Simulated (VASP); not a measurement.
MnS: single point with PBE+U

The system is MnS.

```xyz
4
Lattice="0.0000 2.6543 -2.6543 0.0000 2.6543 2.6543 5.3086 0.0000 0.0000" Properties=species:S:1:pos:R:3 pbc="T T T"
Mn    0.0000    0.0000    0.0000
Mn    2.6543    2.6543    0.0000
S     2.6543    2.6543    2.6543
S     5.3086    5.3086    2.6543
```

```yaml
Program: VASP 6.6.1
Task: single point
Functional: PBE
Potentials_or_basis: VASP PAW PBE potentials, release 64 (Mn_pv, S)
Cutoff: 520 eV
k_mesh: 6 × 6 × 4
Occupations: gaussian, width 0.05 eV
Spin: collinear spin, antiferromagnetic start
Starting_moments: "[5.0, -5.0, 0.0, 0.0] μB"
Hubbard_terms: Mn d U = 3.9 eV
Dipole_correction: no
Further_INCAR_settings: ALGO = Normal; EDIFF = 1e-06; NBANDS = 31
```

| Property | Result |
| --- | --- |
| Pressure | -1.1 GPa |
| Band gap on the k mesh | 1.04 eV |
| Net moment | 0.00 μB per cell |
| Site moments | Mn +4.59, -4.59; S -0.02, +0.02 μB |
| Valence electrons inside the program's atomic spheres | Mn 11.24; S 3.76 |

Levels at points of the mesh, in eV from the valence-band top:
Spin up:
```csv
k point,band 17,band 18,band 19,band 20,band 21,band 22
"(0.00, 0.00, 0.00)",-1.15,-1.15,-1.15,1.36,1.49,2.48
"(0.50, 0.00, 0.00)",-2.39,-2.35,-0.10,2.85,3.08,3.25
"(0.50, 0.50, 0.00)",-2.64,-2.64,-2.59,1.04,2.00,2.00
"(0.00, 0.00, 0.50)",-2.13,-1.68,-1.68,1.52,2.48,2.92
"(0.50, 0.00, 0.50)",-2.09,-0.18,0.00,3.37,3.44,3.44
"(0.50, 0.50, 0.50)",-3.26,-3.26,-2.55,2.74,2.92,2.92
```
Spin down:
```csv
k point,band 15,band 16,band 17,band 18,band 19,band 20,band 21,band 22,band 23,band 24
"(0.00, 0.00, 0.00)",-2.64,-2.64,-1.15,-1.15,-1.15,1.36,1.49,2.48,2.72,2.93
"(0.50, 0.00, 0.00)",-3.39,-3.24,-2.39,-2.35,-0.10,2.85,3.08,3.25,3.42,4.65
"(0.50, 0.50, 0.00)",-4.01,-2.69,-2.64,-2.64,-2.59,1.04,2.00,2.00,2.56,3.00
"(0.00, 0.00, 0.50)",-2.26,-2.13,-2.13,-1.68,-1.68,1.52,2.48,2.92,3.41,3.41
"(0.50, 0.00, 0.50)",-3.82,-2.27,-2.09,-0.18,0.00,3.37,3.44,3.44,3.53,3.55
"(0.50, 0.50, 0.50)",-4.00,-3.39,-3.26,-3.26,-2.55,2.74,2.92,2.92,3.37,3.71
```

Eigenvalues of the final occupation matrices:
| site | spin | trace | eigenvalues |
| --- | --- | --- | --- |
| site 1 d | 1 | 4.71 | 0.93 0.93 0.93 0.95 0.95 |
| site 1 d | 2 | 0.18 | 0.01 0.01 0.01 0.07 0.07 |
| site 2 d | 1 | 0.18 | 0.01 0.01 0.01 0.07 0.07 |
| site 2 d | 2 | 4.71 | 0.93 0.93 0.93 0.95 0.95 |

It took 47 s on 1 thread of Intel(R) Xeon(R) 6975P-C (Granite Rapids), with other jobs on the host, peak memory 0.26 GiB.

Caveat: the antiferromagnetic order is the one typed at the start, and another may lie lower. The state reached can hang on the start; a lower one may exist.
